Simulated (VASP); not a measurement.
# Si (Fd-3m) in VASP: relaxation of cell and atoms with LDA

Aim: the relaxation of cell and atoms of Si with LDA.

Everything below comes from runs of VASP 6.6.1. Logs are shortened: lines on timing, memory, paths and dates and some standing lists are left out, and cuts for length are marked.

## Step 1: The cell of the first run

The structure is cubic, space group Fd-3m (No. 227). Conventional cell: a = 5.402 Å, b = 5.402 Å, c = 5.402 Å, α = 90.00°, β = 90.00°, γ = 90.00°. Si (site symmetry -43m) has 4 Si at 2.34 Å within 3.1 Å.

## Step 2: Relaxation of cell and atoms, LDA

File INCAR:

```
ALGO = Normal
EDIFF = 1E-7
EDIFFG = -0.005
ENCUT = 600
IBRION = 2
ISIF = 3
ISMEAR = 0
LASPH = T
LCHARG = F
LREAL = F
LWAVE = F
NELM = 100
NSW = 100
PREC = Accurate
SIGMA = 0.02
```

File KPOINTS:

```
k-points
0
Gamma
  12 12 12
```

File POSCAR:

```
Si
1.0
    0.0000000000      2.7009711380      2.7009711380
    2.7009711380      0.0000000000      2.7009711380
    2.7009711380      2.7009711380      0.0000000000
Si
2
Direct
    0.7500000000      0.7500000000      0.7500000000
    0.5000000000      0.5000000000      0.5000000000
```

Potentials or basis: VASP PAW LDA potentials, release 64 (Si).

Command:

```sh
> cat potpaw_LDA.64/Si/POTCAR > POTCAR
> mpirun -np 1 vasp_std > vasp.out
```

OUTCAR:

```text
EDIFF = 1E-7
   EDIFFG = -0.005
   ENCUT = 600
   IBRION = 2
   ISIF = 3
   ISMEAR = 0
   LASPH = T
   LREAL = F
   NELM = 100
   NSW = 100
   PREC = Accurate

 ion  position               nearest neighbor table
   1  0.750  0.750  0.750-   2 2.34   2 2.34   2 2.34   2 2.34
   2  0.500  0.500  0.500-   1 2.34   1 2.34   1 2.34   1 2.34

  LATTYP: Found a face centered cubic cell.
 ALAT       =     5.4019422760

  Lattice vectors:

 A1 = (   0.0000000000,   2.7009711380,   2.7009711380)
 A2 = (   2.7009711380,   0.0000000000,   2.7009711380)
 A3 = (   2.7009711380,   2.7009711380,   0.0000000000)

Analysis of symmetry for initial positions (statically):
=====================================================================
 Subroutine PRICEL returns:
 Original cell was already a primitive cell.

 Routine SETGRP: Setting up the symmetry group for a
 face centered cubic supercell.

 Subroutine GETGRP returns: Found 48 space group operations
 (whereof 24 operations were pure point group operations)
 out of a pool of 48 trial point group operations.

The static configuration has the point symmetry T_d .
 The point group associated with its full space group is O_h .

Analysis of symmetry for dynamics (positions and initial velocities):
=====================================================================
 Subroutine PRICEL returns:
 Original cell was already a primitive cell.

 Routine SETGRP: Setting up the symmetry group for a
 face centered cubic supercell.

 Subroutine GETGRP returns: Found 48 space group operations
 (whereof 24 operations were pure point group operations)
 out of a pool of 48 trial point group operations.

The dynamic configuration has the point symmetry T_d .
 The point group associated with its full space group is O_h .

 Subroutine INISYM returns: Found 48 space group operations
 (whereof 24 operations are pure point group operations),
 and found     1 'primitive' translations

----------------------------------------------------------------------------------------

                                     Primitive cell

  volume of cell :      39.4085

  direct lattice vectors                    reciprocal lattice vectors
     0.000000000  2.700971138  2.700971138    -0.185118602  0.185118602  0.185118602
     2.700971138  0.000000000  2.700971138     0.185118602 -0.185118602  0.185118602
     2.700971138  2.700971138  0.000000000     0.185118602  0.185118602 -0.185118602

  length of vectors
     3.819750015  3.819750015  3.819750015     0.320634823  0.320634823  0.320634823

  position of ions in fractional coordinates (direct lattice)
     0.750000000  0.750000000  0.750000000
     0.500000000  0.500000000  0.500000000

  ion indices of the primitive-cell ions
   primitive index   ion index
                 1           1
                 2           2

----------------------------------------------------------------------------------------

 KPOINTS: k-points

Automatic generation of k-mesh.
 Grid dimensions read from file:
 generate k-points for:   12   12   12

 Generating k-lattice:

  Cartesian coordinates                     Fractional coordinates (reciprocal lattice)
    -0.015426550  0.015426550  0.015426550     0.083333333  0.000000000  0.000000000
     0.015426550 -0.015426550  0.015426550     0.000000000  0.083333333  0.000000000
     0.015426550  0.015426550 -0.015426550     0.000000000  0.000000000  0.083333333

  Length of vectors
     0.026719569  0.026719569  0.026719569

  Shift w.r.t. Gamma in fractional coordinates (k-lattice)
     0.000000000  0.000000000  0.000000000

 Subroutine IBZKPT returns following result:
 ===========================================

 Found     72 irreducible k-points:

 Following reciprocal coordinates:
            Coordinates               Weight
  0.000000  0.000000  0.000000      1.000000
  0.083333  0.000000  0.000000      8.000000
  0.166667  0.000000  0.000000      8.000000
  0.250000  0.000000  0.000000      8.000000
  0.333333  0.000000  0.000000      8.000000
  0.416667  0.000000  0.000000      8.000000
[... 16 lines left out ...]
  0.500000  0.166667  0.000000     24.000000
 -0.416667  0.166667  0.000000     24.000000
 [... further k-points ...]
   k-points           NKPTS =     72   k-points in BZ     NKDIM =     72   number of bands    NBANDS=      8
   number of dos      NEDOS =    301   number of ions     NIONS =      2
   total plane-waves  NPLWV =  32768
   dimension x,y,z NGX =    32 NGY =   32 NGZ =   32
   dimension x,y,z NGXF=    64 NGYF=   64 NGZF=   64
   ions per type =               2
   NGX,Y,Z   is equivalent  to a cutoff of  13.93, 13.93, 13.93 a.u.
   NGXF,Y,Z  is equivalent  to a cutoff of  27.85, 27.85, 27.85 a.u.
 SYSTEM =  unknown system
   PREC   = accura    normal or accurate (medium, high low for compatibility)
   ISTART =      0    job   : 0-new  1-cont  2-samecut
   ICHARG =      2    charge: 1-file 2-atom 10-const
   ISPIN  =      1    spin polarized calculation?
   LNONCOLLINEAR =      F non collinear calculations
   LSORBIT =      F    spin-orbit coupling
   LASPH  =      T    aspherical Exc in radial PAW
   ENCUT  =  600.0 eV  44.10 Ry    6.64 a.u.   7.63  7.63  7.63*2*pi/ulx,y,z
   NELM   =    100;   NELMIN=  2; NELMDL= -5     # of ELM steps
   EDIFF  = 0.1E-06   stopping-criterion for ELM
   LREAL  =      F    real-space projection
   EDIFFG = -.5E-02   stopping-criterion for IOM
   NSW    =    100    number of steps for IOM
   IBRION =      2    ionic relax: 0-MD 1-quasi-New 2-CG
   NFREE  =      1    steps in history (QN), initial steepest desc. (CG)
   ISIF   =      3    stress and relaxation
   ISYM   =      2    0-nonsym 1-usesym 2-fastsym
   POTIM  = 0.5000    time-step for ionic-motion
   TEBEG  =    0.0;   TEEND  =   0.0 temperature during run
   PSTRESS=    0.0 pullay stress
   NELECT =       8.0000    total number of electrons
   NUPDOWN=      -1.0000    fix difference up-down
   EMIN   =  10.00;   EMAX   =-10.00  energy-range for DOS
   EFERMI =   0.00;   METHOD = LEGACY
   ISMEAR =     0;   SIGMA  =   0.02  broadening in eV -4-tet -1-fermi 0-gaus
   EFERMI_NEDOS =   21; number of points for ismear=-14 and -15
   IALGO  =     38    algorithm
   IMIX   =      4    mixing-type and parameters
     AMIX     =   0.40;   BMIX     =  1.00
     AMIX_MAG =   1.60;   BMIX_MAG =  1.00
  volume/ion in A,a.u.               =      19.70       132.97
  Fermi-wavevector in a.u.,A,eV,Ry     =   0.962147  1.818195 12.595285  0.925727
  Thomas-Fermi vector in A             =   2.091581
   LORBIT       =      0    0 simple, 1 ext, 2 COOP (PROOUT), +10 PAW based schemes
   GGA     = CA    functional components
   LHFCALC =     F    Hartree Fock is set to
   AEXX    =    0.0000 exact exchange contribution
   IVDW    =     0    specifies the selected vdW correction
   LEPSILON=     F    determine dielectric tensor
   LRPA    =     F    only Hartree local field effects (RPA)
 conjugate gradient relaxation of ions
 non-spin polarized calculation
 Gauss-broadening in eV      SIGMA  =   0.02
  energy-cutoff  :      600.00
  volume of cell :       39.41
 maximum number of plane-waves:      1363
   NGX = 15   NGY = 15   NGZ = 15

--------------------------------------- Ionic step        1  -------------------------------------------

 number of electron       7.9999999 magnetization

 Free energy of the ion-electron system (eV)
  ---------------------------------------------------
  ext. energy  EPLUGINS =         0.00000000
  ---------------------------------------------------
  free energy    TOTEN  =       -11.91994445 eV

  energy without entropy =      -11.91994445  energy(sigma->0) =      -11.91994445

------------------------ aborting loop because EDIFF is reached ----------------------------------------

  FORCE on cell =-STRESS in cart. coord.  units (eV):
  Direction    XX          YY          ZZ          XY          YZ          ZX
  --------------------------------------------------------------------------------------
  -------------------------------------------------------------------------------------
  Total        0.0136819      0.0136819      0.0136819      0.0000000      0.0000000      0.0000000
  in kB        0.5562474      0.5562474      0.5562474      0.0000000      0.0000000      0.0000000
  external PRESSURE =       0.5562474 kB  Pullay stress =       0.0000000 kB
[... 57 lines left out ...]
  energy  without entropy=      -11.9199460767  energy(sigma->0) =      -11.91994608

--------------------------------------- Ionic step        3  -------------------------------------------

 number of electron       7.9999999 magnetization

 Free energy of the ion-electron system (eV)
  ---------------------------------------------------
  ext. energy  EPLUGINS =         0.00000000
  ---------------------------------------------------
  free energy    TOTEN  =       -11.91994824 eV

  energy without entropy =      -11.91994824  energy(sigma->0) =      -11.91994824

 E-fermi :   6.0127     XC(G=0):  -9.6636

 val. band max:        5.9271887747   @ k =   0.0000   0.0000   0.0000
 cond. band min:       6.3703271711   @ k =   0.4167   0.4167   0.0000
 fundamental gap:      0.4431383964
 Fermi energy:         6.0126893163

 k-point     1 :       0.0000    0.0000    0.0000
  band No.  band energies     occupation
      1      -6.1353      2.00000
      2       5.9272      2.00000
      3       5.9272      2.00000
      4       5.9272      2.00000
      5       8.4580      0.00000
      6       8.4580      0.00000
      7       8.4580      0.00000
      8       9.3130      0.00000
[... 243 lines left out ...]
 k-point    24 :      -0.4167    0.1667    0.0000
  band No.  band energies     occupation
      1      -3.4824      2.00000
      2      -0.9151      2.00000
      3       2.8832      2.00000
      4       4.3153      2.00000
      5       8.0354      0.00000
      6       9.9448      0.00000
      7      10.2841      0.00000
      8      13.8586      0.00000

 [... further k-points ...]
[... 5 lines left out ...]
  --------------------------------------------------------------------------------------
  -------------------------------------------------------------------------------------
  Total       -0.0002181     -0.0002181     -0.0002181      0.0000000      0.0000000      0.0000000
  in kB       -0.0088621     -0.0088621     -0.0088621      0.0000000      0.0000000      0.0000000
  external PRESSURE =      -0.0088621 kB  Pullay stress =       0.0000000 kB
[... 17 lines left out ...]
  FREE ENERGIE OF THE ION-ELECTRON SYSTEM (eV)
  ---------------------------------------------------
  free  energy   TOTEN  =       -11.9199482380 eV

  energy  without entropy=      -11.9199482380  energy(sigma->0) =      -11.91994824

 reached required accuracy - stopping structural energy minimisation
```

Run time: 41 s. Hardware: 1 thread of Intel Xeon 8259CL, shared host; peak memory 0.16 GiB.

What came out:

* Free energy: -11.9199 eV
* Relaxed volume: 19.72 Å³/atom
* Relaxed cell: a = 3.820 Å, b = 3.820 Å, c = 3.820 Å, α = 60.00°, β = 60.00°, γ = 60.00°
* Space group after relaxing (to 0.1 Å): Fd-3m (No. 227)
* Energy gained by relaxing: 0.0 meV/atom
* Ionic steps: 3
* Pressure after relaxing: 0.0 GPa
* Band gap on the k mesh: 0.44 eV (least direct gap 2.53 eV)

Final structure:
```
CELL_PARAMETERS angstrom
0.00000 2.70148 2.70148
2.70148 0.00000 2.70148
2.70148 2.70148 0.00000
ATOMIC_POSITIONS crystal
Si 0.75000 0.75000 0.75000
Si 0.50000 0.50000 0.50000
```

Caveat: semilocal functionals underestimate gaps, and a narrow one can read as zero. A k mesh can miss the band edges.
